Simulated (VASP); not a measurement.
# Cu16CO in VASP: a series of runs, part 2 of 2

VASP 6.6.1. Earlier steps stand in the parts before.

### Step 4. Single point, revPBE

Contents of INCAR:

```
SYSTEM = Cu16CO
PREC = Accurate
ENCUT = 520
EDIFF = 1E-7
ISMEAR = 0
SIGMA = 0.1
LREAL = Auto
LASPH = .True.
NELM = 100
ALGO = Normal
ISIF = 2
LWAVE = .False.
LCHARG = .True.
LDIPOL = .True.
IDIPOL = 3
DIPOL = 0.5 0.5 0.526
GGA = RE
LELF = .True.
LVHAR = .True.
LVACPOTAV = .True.
NBANDS = 108
LUSENCCL = .False.
```

Contents of KPOINTS:

```
Automatic mesh
0
Gamma
  6 6 1
  0 0 0
```

Contents of POSCAR:

```
Cu16CO
1.0
    5.1123820280      0.0000000000      0.0000000000
    2.5561910140      4.4274527101      0.0000000000
    0.0000000000      0.0000000000     24.2613636694
Cu C O
16 1 1
Direct
    0.0000000000      0.0000000000      0.3709601868
    0.5000000000      0.0000000000      0.3709601868
    0.0000000000      0.5000000000      0.3709601868
    0.5000000000      0.5000000000      0.3709601868
    0.1666666667      0.1666666667      0.4569867289
    0.6666666667      0.1666666667      0.4569867289
    0.1666666667      0.6666666667      0.4569867289
    0.6666666667      0.6666666667      0.4569867289
   -0.1646411654      0.3292823307      0.5427772648
    0.3333333333      0.3333333333      0.5418487434
   -0.1646411654      0.8353588346      0.5427772648
    0.3292823307      0.8353588346      0.5427772648
    0.0000000000      0.0000000000      0.6330503175
    0.4996245850      0.0007508300      0.6261362429
    0.0007508300      0.4996245850      0.6261362429
    0.4996245850      0.4996245850      0.6261362429
    0.0000000000      0.0000000000      0.7093439130
    0.0000000000      0.0000000000      0.7567065818
```

Potentials or basis: VASP PAW PBE potentials, release 64 (Cu, C, O).

Launch:

```bash
cat potpaw_PBE.64/Cu/POTCAR potpaw_PBE.64/C/POTCAR potpaw_PBE.64/O/POTCAR > POTCAR
mpirun -np 1 vasp_std > vasp.out
```

OUTCAR:

```text
SYSTEM = Cu16CO
   PREC = Accurate
   ENCUT = 520
   EDIFF = 1E-7
   ISMEAR = 0
   LREAL = Auto
   LASPH = .True.
   NELM = 100
   ISIF = 2
   GGA = RE

 ion  position               nearest neighbor table
   1  0.000  0.000  0.371-   6 2.56   7 2.56   2 2.56   2 2.56   3 2.56   4 2.56   3 2.56   4 2.56
                             5 2.56
   2  0.500  0.000  0.371-   5 2.56   8 2.56   1 2.56   1 2.56   3 2.56   4 2.56   4 2.56   3 2.56
                             6 2.56
   3  0.000  0.500  0.371-   8 2.56   5 2.56   4 2.56   4 2.56   1 2.56   2 2.56   2 2.56   1 2.56
                             7 2.56
   4  0.500  0.500  0.371-   7 2.56   6 2.56   3 2.56   3 2.56   1 2.56   2 2.56   1 2.56   2 2.56
                             8 2.56
   5  0.167  0.167  0.457-  10 2.53   9 2.55  12 2.55   2 2.56   3 2.56   6 2.56   6 2.56   7 2.56
                             8 2.56   7 2.56   8 2.56   1 2.56
   6  0.667  0.167  0.457-  10 2.53   9 2.55  11 2.55   1 2.56   4 2.56   5 2.56   5 2.56   7 2.56
                             8 2.56   8 2.56   7 2.56   2 2.56
   7  0.167  0.667  0.457-  10 2.53  12 2.55  11 2.55   4 2.56   1 2.56   8 2.56   8 2.56   5 2.56
                             6 2.56   6 2.56   5 2.56   3 2.56
   8  0.667  0.667  0.457-   3 2.56   2 2.56   7 2.56   7 2.56   5 2.56   6 2.56   5 2.56   6 2.56
                             4 2.56  11 2.56  12 2.56   9 2.56
   9  0.835  0.329  0.543-  16 2.51  15 2.51  11 2.53  12 2.53   6 2.55   5 2.55  10 2.56  10 2.56
                             8 2.56  12 2.59  11 2.59  13 2.63
  10  0.333  0.333  0.542-  15 2.52  14 2.52  16 2.52   5 2.53   6 2.53   7 2.53   9 2.56   9 2.56
                            12 2.56  11 2.56  11 2.56  12 2.56
  11  0.835  0.835  0.543-  14 2.51  15 2.51  12 2.53   9 2.53   7 2.55   6 2.55  10 2.56  10 2.56
                             8 2.56  12 2.59   9 2.59  13 2.63
  12  0.329  0.835  0.543-  16 2.51  14 2.51  11 2.53   9 2.53   7 2.55   5 2.55  10 2.56  10 2.56
                             8 2.56  11 2.59   9 2.59  13 2.63
  13  0.000  0.000  0.633-  17 1.85  14 2.56  14 2.56  15 2.56  16 2.56  15 2.56  16 2.56  12 2.63
                             9 2.63  11 2.63
  14  0.500  0.001  0.626-  11 2.51  12 2.51  10 2.52  15 2.55  16 2.55  13 2.56  13 2.56  15 2.56
                            16 2.56
  15  0.001  0.500  0.626-  11 2.51   9 2.51  10 2.52  16 2.55  14 2.55  13 2.56  13 2.56  16 2.56
                            14 2.56
  16  0.500  0.500  0.626-   9 2.51  12 2.51  10 2.52  15 2.55  14 2.55  13 2.56  13 2.56  15 2.56
[... 195 lines left out ...]
 number of electron     186.0000027 magnetization

 dipolmoment           0.000000      0.000000     -0.009157 electrons x Angstroem

 Free energy of the ion-electron system (eV)
  ---------------------------------------------------
  ext. energy  EPLUGINS =         0.00000000
  ---------------------------------------------------
  free energy    TOTEN  =       -65.25565491 eV

  energy without entropy =      -65.24844102  energy(sigma->0) =      -65.25204796

 E-fermi :  -0.0037     XC(G=0):  -5.5124

 val. band max:       -0.0813417602   @ k =   0.3333   0.1667   0.0000
 cond. band min:       0.2336629523   @ k =   0.5000   0.1667   0.0000
 fundamental gap:      0.3150047124
 Fermi energy:        -0.0037294789

 k-point     1 :       0.0000    0.0000    0.0000
  band No.  band energies     occupation
      1     -24.7593      2.00000
      2     -10.1347      2.00000
      3      -8.8962      2.00000
      4      -7.9219      2.00000
      5      -7.3231      2.00000
      6      -7.3231      2.00000
[... 745 lines left out ...]
    104       4.0162      0.00000
    105       4.4806      0.00000
 [bands above 105 left out]

------------------------ aborting loop because EDIFF is reached ----------------------------------------

  FORCE on cell =-STRESS in cart. coord.  units (eV):
  Direction    XX          YY          ZZ          XY          YZ          ZX
  --------------------------------------------------------------------------------------
  -------------------------------------------------------------------------------------
  Total        3.7957042      3.7957042      5.2636332     -0.0000000     -0.0000000      0.0000000
  in kB       11.0741526     11.0741526     15.3569074     -0.0000000     -0.0000000      0.0000000
  external PRESSURE =      12.5017375 kB  Pullay stress =       0.0000000 kB

 VOLUME and BASIS-vectors are now :
 -----------------------------------------------------------------------------
  energy-cutoff  :      520.00
  volume of cell :      549.15
      direct lattice vectors                 reciprocal lattice vectors
     5.112382028  0.000000000  0.000000000     0.195603536 -0.112931754  0.000000000
     2.556191014  4.427452710  0.000000000     0.000000000  0.225863508  0.000000000
     0.000000000  0.000000000 24.261363669     0.000000000  0.000000000  0.041217799

 POSITION                                       TOTAL-FORCE (eV/Angst)
 -----------------------------------------------------------------------------------
      0.00000      0.00000      9.00000         0.000000      0.000000     -0.086211
      2.55619      0.00000      9.00000         0.000000      0.022788     -0.146148
      1.27810      2.21373      9.00000         0.019735     -0.011394     -0.146148
      3.83429      2.21373      9.00000        -0.019735     -0.011394     -0.146148
      1.27810      0.73791     11.08712         0.008881      0.005127     -0.057073
      3.83429      0.73791     11.08712        -0.008881      0.005127     -0.057073
[... 10 lines left out ...]
      0.00000      0.00000     17.20965         0.000000      0.000000     -1.010619
      0.00000      0.00000     18.35873         0.000000     -0.000000      1.273482
 -----------------------------------------------------------------------------------
    total drift:                                0.000003      0.000002     -0.008405

  FREE ENERGIE OF THE ION-ELECTRON SYSTEM (eV)
  ---------------------------------------------------
  free  energy   TOTEN  =       -65.2556549070 eV

  energy  without entropy=      -65.2484410223  energy(sigma->0) =      -65.25204796

 vacuum level on the upper side and lower side of the slab         4.587         4.660
```

stdout:

```text
[vt-gpu-o6-0:12553] opal_ifinit: socket() failed with errno=97
 Offloading initialized ...    1 GPUs detected
 POSCAR found type information on POSCAR CuC O
 POSCAR found :  3 types and      18 ions
 scaLAPACK will be used selectively (only on CPU)
[... 23 lines left out ...]
|                                                                             |
|     Did not find any points to average over, which means that no vacuum     |
|     field-free region was found. Please increase the size of  your cell     |
|     in the dimension of the dipole correction to obtain accurate            |
|     workfunction values.                                                    |
|                                                                             |
 -----------------------------------------------------------------------------
```

Run time: 5.4 min. Hardware: 1 × NVIDIA H100 80GB with 1 thread of Intel Xeon Platinum 8481C at 2.70GHz (Sapphire Rapids), shared host; peak memory 1.6 GiB.

What came out:

```yaml
Free_energy: -65.2557 eV
Largest_force: 1.273 eV/Å
Band_gap_on_the_k_mesh: zero (bands 93 and 94 overlap by 0.68 eV)
```

Forces in eV/Å, atoms in the order of the input:
```
Cu   0.000  0.000 -0.086
Cu   0.000  0.023 -0.146
Cu   0.020 -0.011 -0.146
Cu  -0.020 -0.011 -0.146
Cu   0.009  0.005 -0.057
Cu  -0.009  0.005 -0.057
Cu   0.000 -0.010 -0.057
Cu   0.000  0.000  0.108
Cu   0.000  0.002  0.005
Cu   0.000  0.000  0.004
Cu  -0.001 -0.001  0.005
Cu   0.001 -0.001  0.005
Cu   0.000  0.000 -0.064
Cu   0.000 -0.003  0.123
Cu  -0.003  0.002  0.123
Cu   0.003  0.002  0.123
C    0.000  0.000 -1.011
O    0.000  0.000  1.273
```

Levels at points of the mesh, in eV from the Fermi level:
| k point | band 90 | band 91 | band 92 | band 93 | band 94 | band 95 | band 96 | band 97 |
| --- | --- | --- | --- | --- | --- | --- | --- | --- |
| (0.00, 0.00, 0.00) | -0.39 | -0.39 | -0.26 | 0.47 | 0.47 | 0.75 | 0.96 | 1.09 |
| (0.50, 0.00, 0.00) | -1.13 | -0.72 | -0.15 | -0.15 | 0.30 | 0.44 | 0.57 | 1.39 |

Caveat: the PAW data sets were made with another functional, which shifts forces and pressure a little. With open d or f shells a metallic result of revPBE can be an artefact of self-interaction; +U or a hybrid may open a gap.

### Step 5. Single point, LDA

Contents of INCAR:

```
  PREC = Accurate
  ENCUT = 520
  EDIFF = 1E-6
  ISMEAR = 0
  SIGMA = 0.1
  LREAL = Auto
  LASPH = T
  NELM = 100
  ALGO = Normal
  ISIF = 2
  LWAVE = F
  LCHARG = F
  LDIPOL = T
  IDIPOL = 3
  DIPOL = 0.5 0.5 0.526
  NBANDS = 108
  LUSENCCL = F
```

Contents of KPOINTS:

```
regular mesh
0
Gamma
  6 6 1
```

POSCAR is that of step 4.

Potentials or basis: VASP PAW LDA potentials, release 64 (Cu, C, O).

Launch:

```bash
cat potpaw_LDA.64/Cu/POTCAR potpaw_LDA.64/C/POTCAR potpaw_LDA.64/O/POTCAR > POTCAR
mpirun -np 1 vasp_std > vasp.out
```

Wall time 4.9 min (1 × NVIDIA H100 80GB with 1 thread of Intel Xeon Platinum 8481C at 2.70GHz (Sapphire Rapids), shared host); peak memory 1.6 GiB.

It converged, with:

```
Free energy            : -86.6598 eV
Largest force          : 0.534 eV/Å
Band gap on the k mesh : zero (bands 93 and 94 overlap by 0.69 eV)
```

Forces on the atoms (eV/Å):
```
Cu   0.000  0.000  0.534
Cu   0.000  0.023  0.475
Cu   0.020 -0.011  0.475
Cu  -0.020 -0.011  0.475
Cu   0.010  0.006 -0.035
Cu  -0.010  0.006 -0.035
Cu   0.000 -0.012 -0.035
Cu   0.000  0.000  0.105
Cu   0.000 -0.014  0.002
Cu   0.000  0.000  0.020
Cu   0.012  0.007  0.002
Cu  -0.012  0.007  0.002
Cu   0.000  0.000  0.017
Cu   0.000  0.003 -0.443
Cu   0.003 -0.002 -0.443
Cu  -0.003 -0.002 -0.443
C    0.000  0.000 -0.520
O    0.000  0.000 -0.156
```

Levels at points of the mesh, in eV from the Fermi level:
| k point | band 90 | band 91 | band 92 | band 93 | band 94 | band 95 | band 96 | band 97 |
| --- | --- | --- | --- | --- | --- | --- | --- | --- |
| (0.00, 0.00, 0.00) | -0.35 | -0.35 | -0.23 | 0.49 | 0.49 | 0.77 | 0.98 | 1.10 |
| (0.50, 0.00, 0.00) | -1.14 | -0.72 | -0.15 | -0.15 | 0.31 | 0.44 | 0.56 | 1.40 |

With open d or f shells a metallic result of LDA can be an artefact of self-interaction; +U or a hybrid may open a gap.

### Step 6. The runs side by side

```csv
level,potentials or basis,gap on the mesh (eV),largest force (eV/Å)
r2SCAN,"VASP PAW PBE potentials, release 64 (Cu, C, O)",none,0.28
LDA,"VASP PAW LDA potentials, release 64 (Cu, C, O)",none,0.53
revPBE,"VASP PAW PBE potentials, release 64 (Cu, C, O)",none,1.27
```

Alike in all rows: task single point; no spin polarisation; cell as given; k mesh 6 × 6 × 1; cutoff (eV) 520; smearing gaussian 0.1 eV.

Caveats: the PAW data sets were made with another functional, which shifts forces and pressure a little (at least some runs).

Total energies depend on the potentials used, so only differences within one code and one set of settings carry meaning.

The gap in the log of VASP goes by the Fermi energy; the results here count the filled bands.